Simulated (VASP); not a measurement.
Input of a VASP 6.6.1 run:

Contents of INCAR:

```
PREC     = Accurate       # precision mode
ENCUT    = 520            # plane-wave cutoff, eV
EDIFF    = 1E-6           # SCF threshold, eV
ISMEAR   = 0              # smearing method
SIGMA    = 0.05           # smearing width, eV
LREAL    = F              # projectors in reciprocal space
LASPH    = T              # aspherical terms in the spheres
NELM     = 150            # most SCF steps
ALGO     = Normal         # electronic algorithm
ISIF     = 2              # what is computed and relaxed
LWAVE    = F              # write WAVECAR
LCHARG   = F              # write CHGCAR
ISPIN    = 2              # spin polarisation
MAGMOM   = 7.64 7.64 0 0  # initial moments
LORBIT   = 11             # projections on sites
LMAXMIX  = 6              # l up to which the mixer works
LDAU     = T              # DFT+U
LDAUTYPE = 2            
LDAUL    = 3 -1           # shell
LDAUU    = 3 0            # U, eV
LDAUJ    = 0 0          
LDAUPRINT= 1            
GGA      = PE             # functional
NBANDS   = 35             # bands
```

File KPOINTS:

```
Automatic mesh
0
Gamma
  10 10 6
```

File POSCAR:

```
GdN
1.0
    3.4759759491      0.0000000000      0.0000000000
   -1.7379879745      3.0102834748      0.0000000000
    0.0000000000      0.0000000000      6.1148182391
Gd N
2 2
Direct
    0.0000000000      0.0000000000      0.0000000000
    0.0000000000      0.0000000000      0.5000000000
    0.3333333333      0.6666666667      0.2500000000
    0.6666666667      0.3333333333      0.7500000000
```

Potentials or basis: VASP PAW PBE potentials, release 64 (Gd, N).

Run with:

```bash
$ cat potpaw_PBE.64/Gd/POTCAR potpaw_PBE.64/N/POTCAR > POTCAR
$ mpirun -np 1 vasp_std > vasp.out
```

(1) What does it give for the pressure?

(2) What does it give for the band gap on the k mesh?

(3) Estimate the net moment.

Answers

(1) -0.7 GPa.

(2) zero (filled and empty bands overlap).

(3) 14.00 μB per cell.

Caveat: spin-orbit coupling is left out, which moves the levels of the heavy elements.

Cost: the PBE+U single point behind this (4 atoms in its input) took 19 min of wall time on one MPI rank of Intel Xeon 8259CL. The host was shared with other jobs, which can slow a run.
